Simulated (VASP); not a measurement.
# YHSe in VASP: notebook

The runs below take YHSe through single point, with LDA.

Everything below comes from runs of VASP 6.6.1. Logs are shortened: lines on timing, memory, paths and dates and some standing lists are left out, and cuts for length are marked.

## 1. The cell of the first run

The structure is hexagonal, space group P-6m2 (No. 187). Conventional cell: a = 3.841 Å, b = 3.841 Å, c = 3.916 Å, α = 90.00°, β = 90.00°, γ = 120.00°. Y (site symmetry -6m2) has 3 H at 2.22 Å within 2.9 Å. Within 2.9 Å of H (site symmetry -6m2) lie 3 Y at 2.22 Å. Within 3.9 Å of Se (site symmetry -6m2) lie 6 H at 2.96 Å and 6 Y at 2.96 Å and 6 Se at 3.84 Å.

## 2. Single point, LDA

Contents of INCAR:

```
SYSTEM = YHSe
PREC = Accurate
ENCUT = 500
EDIFF = 1E-6
ISMEAR = 0
SIGMA = 0.01
LREAL = .FALSE.
LASPH = .TRUE.
NELM = 120
ALGO = Normal
ISIF = 2
LWAVE = .FALSE.
LCHARG = .FALSE.
GGA = CA
NBANDS = 16
GGA_COMPAT = .FALSE.
```

Contents of KPOINTS:

```
Automatic mesh
0
G
  4 4 3
  0 0 0
```

Contents of POSCAR:

```
YHSe
1.0
    3.8409310000      0.0000000000      0.0000000000
   -1.9204660000      3.3263440000      0.0000000000
    0.0000000000      0.0000000000      3.9155500000
Y H Se
1 1 1
Direct
    0.0000000000      0.0000000000      0.0000000000
    0.3333333333      0.6666666667      0.0000000000
    0.6666666667      0.3333333333      0.5000000000
```

Potentials or basis: VASP PAW LDA potentials, release 64 (Y_sv, H, Se).

Command:

```bash
> cat potpaw_LDA.64/Y_sv/POTCAR potpaw_LDA.64/H/POTCAR potpaw_LDA.64/Se/POTCAR > POTCAR
> mpirun -np 1 vasp_std > vasp.out
```

OUTCAR:

```text
SYSTEM = YHSe
   PREC = Accurate
   ENCUT = 500
   EDIFF = 1E-6
   ISMEAR = 0
   LREAL = .FALSE.
   LASPH = .TRUE.
   NELM = 120
   ISIF = 2
   GGA = CA

 ion  position               nearest neighbor table
   1  0.000  0.000  0.000-   2 2.22   2 2.22   2 2.22   3 2.96   3 2.96   3 2.96   3 2.96   3 2.96
                             3 2.96
   2  0.333  0.667  0.000-   1 2.22   1 2.22   1 2.22
   3  0.667  0.333  0.500-   1 2.96   1 2.96   1 2.96   1 2.96   1 2.96   1 2.96

  LATTYP: Found a hexagonal cell.
 ALAT       =     3.8409310000
 C/A-ratio  =     1.0194273211

  Lattice vectors:

 A1 = (   3.8409310000,   0.0000000000,   0.0000000000)
 A2 = (  -1.9204660000,   3.3263440000,   0.0000000000)
 A3 = (   0.0000000000,   0.0000000000,   3.9155500000)

Analysis of symmetry for initial positions (statically):
=====================================================================
 Subroutine PRICEL returns:
 Original cell was already a primitive cell.

 Routine SETGRP: Setting up the symmetry group for a
 hexagonal supercell.

 Subroutine GETGRP returns: Found 12 space group operations
 (whereof 12 operations were pure point group operations)
 out of a pool of 24 trial point group operations.

The static configuration has the point symmetry D_3h.

Analysis of symmetry for dynamics (positions and initial velocities):
=====================================================================
 Subroutine PRICEL returns:
 Original cell was already a primitive cell.

 Routine SETGRP: Setting up the symmetry group for a
 hexagonal supercell.

 Subroutine GETGRP returns: Found 12 space group operations
 (whereof 12 operations were pure point group operations)
 out of a pool of 24 trial point group operations.

The dynamic configuration has the point symmetry D_3h.

 Subroutine INISYM returns: Found 12 space group operations
 (whereof 12 operations are pure point group operations),
 and found     1 'primitive' translations

----------------------------------------------------------------------------------------

                                     Primitive cell

  volume of cell :      50.0261

  direct lattice vectors                    reciprocal lattice vectors
     3.840931000  0.000000000  0.000000000     0.260353544  0.150315220  0.000000000
    -1.920466000  3.326344000  0.000000000     0.000000000  0.300630362  0.000000000
     0.000000000  0.000000000  3.915550000     0.000000000  0.000000000  0.255391963

  length of vectors
     3.840931000  3.840931406  3.915550000     0.300630393  0.300630362  0.255391963

  position of ions in fractional coordinates (direct lattice)
     0.000000000  0.000000000  0.000000000
     0.333333333  0.666666667  0.000000000
     0.666666667  0.333333333  0.500000000

  ion indices of the primitive-cell ions
   primitive index   ion index
                 1           1
                 2           2
                 3           3

----------------------------------------------------------------------------------------

 KPOINTS: Automatic mesh

Automatic generation of k-mesh.
 Grid dimensions read from file:
 generate k-points for:    4    4    3

 Generating k-lattice:

  Cartesian coordinates                     Fractional coordinates (reciprocal lattice)
     0.065088386  0.037578805  0.000000000     0.250000000  0.000000000  0.000000000
     0.000000000  0.075157590  0.000000000     0.000000000  0.250000000  0.000000000
     0.000000000  0.000000000  0.085130654     0.000000000  0.000000000  0.333333333

  Length of vectors
     0.075157598  0.075157590  0.085130654

  Shift w.r.t. Gamma in fractional coordinates (k-lattice)
     0.000000000  0.000000000  0.000000000

 Subroutine IBZKPT returns following result:
 ===========================================

 Found      8 irreducible k-points:

 Following reciprocal coordinates:
            Coordinates               Weight
  0.000000  0.000000  0.000000      1.000000
  0.250000  0.000000  0.000000      6.000000
  0.500000  0.000000  0.000000      3.000000
  0.250000  0.250000  0.000000      6.000000
  0.000000  0.000000  0.333333      2.000000
  0.250000  0.000000  0.333333     12.000000
  0.500000  0.000000  0.333333      6.000000
  0.250000  0.250000  0.333333     12.000000
   k-points           NKPTS =      8   k-points in BZ     NKDIM =      8   number of bands    NBANDS=     16
   number of dos      NEDOS =    301   number of ions     NIONS =      3
   total plane-waves  NPLWV =  23520
   dimension x,y,z NGX =    28 NGY =   28 NGZ =   30
   dimension x,y,z NGXF=    56 NGYF=   56 NGZF=   60
   ions per type =               1   1   1
   NGX,Y,Z   is equivalent  to a cutoff of  12.12, 12.12, 12.74 a.u.
   NGXF,Y,Z  is equivalent  to a cutoff of  24.24, 24.24, 25.47 a.u.
 SYSTEM =  YHSe
   PREC   = accura    normal or accurate (medium, high low for compatibility)
   ISTART =      0    job   : 0-new  1-cont  2-samecut
   ICHARG =      2    charge: 1-file 2-atom 10-const
   ISPIN  =      1    spin polarized calculation?
   LNONCOLLINEAR =      F non collinear calculations
   LSORBIT =      F    spin-orbit coupling
   LASPH  =      T    aspherical Exc in radial PAW
   ENCUT  =  500.0 eV  36.75 Ry    6.06 a.u.   7.00  7.00  7.14*2*pi/ulx,y,z
   NELM   =    120;   NELMIN=  2; NELMDL= -5     # of ELM steps
   EDIFF  = 0.1E-05   stopping-criterion for ELM
   LREAL  =      F    real-space projection
   EDIFFG = 0.1E-04   stopping-criterion for IOM
   NSW    =      0    number of steps for IOM
   IBRION =     -1    ionic relax: 0-MD 1-quasi-New 2-CG
   NFREE  =      0    steps in history (QN), initial steepest desc. (CG)
   ISIF   =      2    stress and relaxation
   ISYM   =      2    0-nonsym 1-usesym 2-fastsym
   POTIM  = 0.5000    time-step for ionic-motion
   TEBEG  =    0.0;   TEEND  =   0.0 temperature during run
   PSTRESS=    0.0 pullay stress
   NELECT =      18.0000    total number of electrons
   NUPDOWN=      -1.0000    fix difference up-down
   EMIN   =  10.00;   EMAX   =-10.00  energy-range for DOS
   EFERMI =   0.00;   METHOD = LEGACY
   ISMEAR =     0;   SIGMA  =   0.01  broadening in eV -4-tet -1-fermi 0-gaus
   EFERMI_NEDOS =   21; number of points for ismear=-14 and -15
   IALGO  =     38    algorithm
   IMIX   =      4    mixing-type and parameters
     AMIX     =   0.40;   BMIX     =  1.00
     AMIX_MAG =   1.60;   BMIX_MAG =  1.00
  volume/ion in A,a.u.               =      16.68       112.53
  Fermi-wavevector in a.u.,A,eV,Ry     =   1.164395  2.200387 18.446980  1.355815
  Thomas-Fermi vector in A             =   2.300933
   LORBIT       =      0    0 simple, 1 ext, 2 COOP (PROOUT), +10 PAW based schemes
   GGA     = CA    functional components
   LHFCALC =     F    Hartree Fock is set to
   AEXX    =    0.0000 exact exchange contribution
   IVDW    =     0    specifies the selected vdW correction
   LEPSILON=     F    determine dielectric tensor
   LRPA    =     F    only Hartree local field effects (RPA)
 non-spin polarized calculation
 Gauss-broadening in eV      SIGMA  =   0.01
  energy-cutoff  :      500.00
  volume of cell :       50.03
 maximum number of plane-waves:      1280
 NGX is ok and might be reduce to    28
   NGX = 13   NGY = 13   NGZ = 15

 number of electron      18.0000002 magnetization

 Free energy of the ion-electron system (eV)
  ---------------------------------------------------
  ext. energy  EPLUGINS =         0.00000000
  ---------------------------------------------------
  free energy    TOTEN  =       -19.20050732 eV

  energy without entropy =      -19.20050732  energy(sigma->0) =      -19.20050732

 E-fermi :   3.7132     XC(G=0): -10.5195

 val. band max:        3.6393246920   @ k =   0.0000   0.0000   0.3333
 cond. band min:       5.2740036806   @ k =   0.0000   0.0000   0.0000
 fundamental gap:      1.6346789886
 Fermi energy:         3.7132332214

 k-point     1 :       0.0000    0.0000    0.0000
  band No.  band energies     occupation
      1     -38.0013      2.00000
      2     -18.1156      2.00000
      3     -18.0178      2.00000
      4     -18.0178      2.00000
      5      -9.2678      2.00000
      6       0.3417      2.00000
      7       2.2513      2.00000
      8       2.3622      2.00000
      9       2.3622      2.00000
     10       5.2740      0.00000
     11       7.6479      0.00000
     12       7.6479      0.00000
     13       7.8291      0.00000
     14       7.8291      0.00000
     15      10.8232      0.00000
     16      12.9123      0.00000

 k-point     2 :       0.2500    0.0000    0.0000
  band No.  band energies     occupation
      1     -37.9901      2.00000
      2     -18.1880      2.00000
      3     -18.0936      2.00000
      4     -18.0509      2.00000
      5      -8.8206      2.00000
      6      -0.4937      2.00000
      7       1.8591      2.00000
      8       1.9572      2.00000
      9       2.4527      2.00000
     10       5.9409      0.00000
     11       7.4818      0.00000
     12       7.6266      0.00000
     13       7.8852      0.00000
     14       8.3398      0.00000
     15      11.6243      0.00000
     16      13.3874      0.00000

 k-point     3 :       0.5000    0.0000    0.0000
  band No.  band energies     occupation
      1     -37.9788      2.00000
      2     -18.3490      2.00000
      3     -18.0836      2.00000
      4     -18.0715      2.00000
      5      -8.3351      2.00000
      6      -1.3628      2.00000
      7       1.5431      2.00000
      8       1.7955      2.00000
      9       2.4819      2.00000
     10       6.5895      0.00000
     11       7.1834      0.00000
     12       8.1714      0.00000
     13       8.3394      0.00000
     14       8.6338      0.00000
     15       9.9907      0.00000
     16      14.4175      0.00000

 k-point     4 :       0.2500    0.2500    0.0000
  band No.  band energies     occupation
      1     -37.9788      2.00000
      2     -18.2847      2.00000
      3     -18.1513      2.00000
      4     -18.0715      2.00000
      5      -8.3428      2.00000
      6      -0.8978      2.00000
      7       0.7710      2.00000
      8       1.6014      2.00000
      9       2.9919      2.00000
     10       6.0203      0.00000
     11       6.3002      0.00000
     12       8.0009      0.00000
     13       9.1835      0.00000
     14       9.8264      0.00000
     15      12.5688      0.00000
     16      12.9102      0.00000

 k-point     5 :       0.0000    0.0000    0.3333
  band No.  band energies     occupation
      1     -37.9948      2.00000
      2     -18.2784      2.00000
      3     -18.0061      2.00000
      4     -18.0061      2.00000
      5      -8.6643      2.00000
      6      -1.8178      2.00000
      7       2.6761      2.00000
      8       2.6761      2.00000
      9       3.6393      2.00000
     10       5.8218      0.00000
     11       5.8218      0.00000
     12       7.0509      0.00000
     13       8.0086      0.00000
     14       8.0087      0.00000
     15      10.8341      0.00000
     16      14.5194      0.00000

 k-point     6 :       0.2500    0.0000    0.3333
  band No.  band energies     occupation
      1     -37.9838      2.00000
      2     -18.2374      2.00000
      3     -18.1595      2.00000
      4     -18.0373      2.00000
      5      -8.4923      2.00000
      6      -1.0502      2.00000
      7       1.0120      2.00000
      8       2.1980      2.00000
      9       2.2766      2.00000
     10       6.6385      0.00000
     11       6.8328      0.00000
     12       7.8803      0.00000
     13       9.0935      0.00000
     14       9.3090      0.00000
     15      11.3952      0.00000
     16      13.2194      0.00000

 k-point     7 :       0.5000    0.0000    0.3333
  band No.  band energies     occupation
      1     -37.9729      2.00000
      2     -18.3101      2.00000
      3     -18.1923      2.00000
      4     -18.0682      2.00000
      5      -8.3158      2.00000
      6      -0.6129      2.00000
      7       0.6219      2.00000
      8       1.3298      2.00000
      9       1.7955      2.00000
     10       6.7701      0.00000
     11       8.4752      0.00000
     12       8.5284      0.00000
     13       9.2488      0.00000
     14       9.7449      0.00000
     15      11.6191      0.00000
     16      11.9802      0.00000

 k-point     8 :       0.2500    0.2500    0.3333
  band No.  band energies     occupation
      1     -37.9729      2.00000
      2     -18.2518      2.00000
      3     -18.1919      2.00000
      4     -18.1298      2.00000
      5      -8.3139      2.00000
      6      -0.2822      2.00000
      7       0.3739      2.00000
      8       1.3535      2.00000
      9       1.5145      2.00000
     10       7.3792      0.00000
     11       8.0237      0.00000
     12       8.6967      0.00000
     13       9.5725      0.00000
     14       9.6074      0.00000
     15      10.4800      0.00000
     16      12.7347      0.00000

------------------------ aborting loop because EDIFF is reached ----------------------------------------

  FORCE on cell =-STRESS in cart. coord.  units (eV):
  Direction    XX          YY          ZZ          XY          YZ          ZX
  --------------------------------------------------------------------------------------
  -------------------------------------------------------------------------------------
  Total       -1.5947801     -1.5947803     -1.7186075      0.0000002      0.0000000     -0.0000000
  in kB      -51.0757748    -51.0757803    -55.0415744      0.0000077      0.0000000     -0.0000000
  external PRESSURE =     -52.3977098 kB  Pullay stress =       0.0000000 kB

 VOLUME and BASIS-vectors are now :
 -----------------------------------------------------------------------------
  energy-cutoff  :      500.00
  volume of cell :       50.03
      direct lattice vectors                 reciprocal lattice vectors
     3.840931000  0.000000000  0.000000000     0.260353544  0.150315220  0.000000000
    -1.920466000  3.326344000  0.000000000     0.000000000  0.300630362  0.000000000
     0.000000000  0.000000000  3.915550000     0.000000000  0.000000000  0.255391963

 POSITION                                       TOTAL-FORCE (eV/Angst)
 -----------------------------------------------------------------------------------
      0.00000      0.00000      0.00000         0.000000      0.000000      0.000000
     -0.00000      2.21756      0.00000        -0.000000     -0.000000      0.000000
      1.92047      1.10878      1.95778        -0.000000     -0.000000      0.000000
 -----------------------------------------------------------------------------------
    total drift:                               -0.000003     -0.000001      0.000000

  FREE ENERGIE OF THE ION-ELECTRON SYSTEM (eV)
  ---------------------------------------------------
  free  energy   TOTEN  =       -19.2005073182 eV

  energy  without entropy=      -19.2005073182  energy(sigma->0) =      -19.20050732
```

It took 4.6 s on 1 thread of AMD EPYC 9R45 (Zen 5), shared host; peak memory 0.13 GiB.

Results:

| Item | Value |
| --- | --- |
| Free energy | -19.2005 eV |
| Pressure | -5.2 GPa |
| Band gap on the k mesh | 1.63 eV, indirect (least direct gap 2.18 eV) |

Levels at points of the mesh, in eV from the valence-band top:
```
           k point  band 5  band 6  band 7  band 8  band 9  band 10  band 11  band 12  band 13  band 14
(0.00, 0.00, 0.00)  -12.91   -3.30   -1.39   -1.28   -1.28     1.63     4.01     4.01     4.19     4.19
(0.50, 0.00, 0.00)  -11.97   -5.00   -2.10   -1.84   -1.16     2.95     3.54     4.53     4.70     4.99
```

Caveat: the k points lie up to 0.53 Å⁻¹ apart.

## 3. Single point, LDA

Edit INCAR of step 2 so:

```diff
@@ -13,3 +13,2 @@
 LCHARG = .FALSE.
-GGA = CA
 NBANDS = 16
```

Contents of KPOINTS:

```
regular mesh
0
G
  4 4 3
  0 0 0
```

Edit POSCAR of step 2 so:

```diff
@@ -9,3 +9,3 @@
     0.0000000000      0.0000000000      0.0000000000
-    0.3333333333      0.6666666667      0.0000000000
+    0.3483333333      0.6666666667      0.0000000000
     0.6666666667      0.3333333333      0.5000000000
```

Potentials or basis: VASP PAW LDA potentials, release 64 (Y_sv, H, Se).

Command:

```bash
> cat potpaw_LDA.64/Y_sv/POTCAR potpaw_LDA.64/H/POTCAR potpaw_LDA.64/Se/POTCAR > POTCAR
> mpirun -np 1 vasp_std > vasp.out
```

It took 8.7 s on 1 thread of AMD EPYC 9R45 (Zen 5), shared host; peak memory 0.14 GiB.

It converged, with:

```yaml
Free_energy: -19.1940 eV
Pressure: -5.2 GPa
Largest_force: 0.228 eV/Å
Band_gap_on_the_k_mesh: 1.64 eV, indirect (least direct gap 2.18 eV)
```

Forces in eV/Å, atoms in the order of the input:
```
Y    0.174  0.016  0.000
H   -0.228 -0.014  0.000
Se   0.054 -0.002  0.000
```

Stress tensor (GPa, compression positive):
```
-5.00  0.24  0.00
 0.24 -5.07  0.00
 0.00  0.00 -5.51
```

Levels at points of the mesh, in eV from the valence-band top:
| k point | band 5 | band 6 | band 7 | band 8 | band 9 | band 10 | band 11 | band 12 | band 13 | band 14 |
| --- | --- | --- | --- | --- | --- | --- | --- | --- | --- | --- |
| (0.00, 0.00, 0.00) | -12.90 | -3.30 | -1.39 | -1.28 | -1.27 | 1.64 | 4.01 | 4.01 | 4.19 | 4.19 |
| (0.50, 0.00, 0.00) | -11.97 | -4.97 | -2.10 | -1.82 | -1.16 | 2.84 | 3.55 | 4.53 | 4.71 | 5.01 |
| (0.00, 0.50, 0.00) | -11.97 | -5.00 | -2.09 | -1.84 | -1.15 | 2.95 | 3.55 | 4.54 | 4.70 | 4.99 |
| (0.50, 0.50, 0.00) | -11.97 | -5.03 | -2.09 | -1.86 | -1.15 | 3.07 | 3.55 | 4.54 | 4.70 | 4.98 |

Caveat: the k points lie up to 0.53 Å⁻¹ apart. Expect the measured gap to be larger: semilocal functionals such as LDA lack the derivative discontinuity.

## 4. Single point, LDA

Contents of INCAR:

```
PREC     = Accurate       # precision mode
ENCUT    = 500            # plane-wave cutoff, eV
EDIFF    = 1E-6           # SCF threshold, eV
ISMEAR   = 0              # smearing method
SIGMA    = 0.01           # smearing width, eV
LREAL    = F              # projectors in reciprocal space
LASPH    = T              # aspherical terms in the spheres
NELM     = 120            # most SCF steps
ALGO     = Normal         # electronic algorithm
ISIF     = 2              # what is computed and relaxed
LWAVE    = F              # write WAVECAR
LCHARG   = F              # write CHGCAR
NBANDS   = 16             # bands
GGA_COMPAT= F
```

Contents of KPOINTS:

```
regular mesh
0
Gamma
  4 4 3
```

Edit POSCAR of step 3 so:

```diff
@@ -9,3 +9,3 @@
     0.0000000000      0.0000000000      0.0000000000
-    0.3483333333      0.6666666667      0.0000000000
+    0.3633333333      0.6666666667      0.0000000000
     0.6666666667      0.3333333333      0.5000000000
```

Command:

```bash
> cat potpaw_LDA.64/Y_sv/POTCAR potpaw_LDA.64/H/POTCAR potpaw_LDA.64/Se/POTCAR > POTCAR
> mpirun -np 1 vasp_std > vasp.out
```

Wall time 8.8 s (1 thread of AMD EPYC 9R45 (Zen 5), shared host); peak memory 0.14 GiB.

The run converged. Its results:

```yaml
Free_energy: -19.1741 eV
Pressure: -5.1 GPa
Largest_force: 0.466 eV/Å
Band_gap_on_the_k_mesh: 1.65 eV, indirect (least direct gap 2.19 eV)
```

Forces on the atoms (eV/Å):
```
Y    0.355  0.063  0.000
H   -0.462 -0.057  0.000
Se   0.107 -0.006  0.000
```

Stress tensor (GPa, compression positive):
```
-4.66  0.51  0.00
 0.51 -4.97  0.00
 0.00  0.00 -5.52
```

Levels at points of the mesh, in eV from the valence-band top:
| k point | band 7 | band 8 | band 9 | band 10 | band 11 | band 12 |
| --- | --- | --- | --- | --- | --- | --- |
| (0.00, 0.00, 0.00) | -1.38 | -1.27 | -1.25 | 1.65 | 4.00 | 4.02 |
| (0.50, 0.00, 0.00) | -2.09 | -1.79 | -1.15 | 2.73 | 3.55 | 4.53 |
| (0.00, 0.50, 0.00) | -2.09 | -1.83 | -1.14 | 2.95 | 3.56 | 4.55 |
| (0.50, 0.50, 0.00) | -2.08 | -1.88 | -1.14 | 3.20 | 3.56 | 4.55 |

Caveat: the k points lie up to 0.53 Å⁻¹ apart.
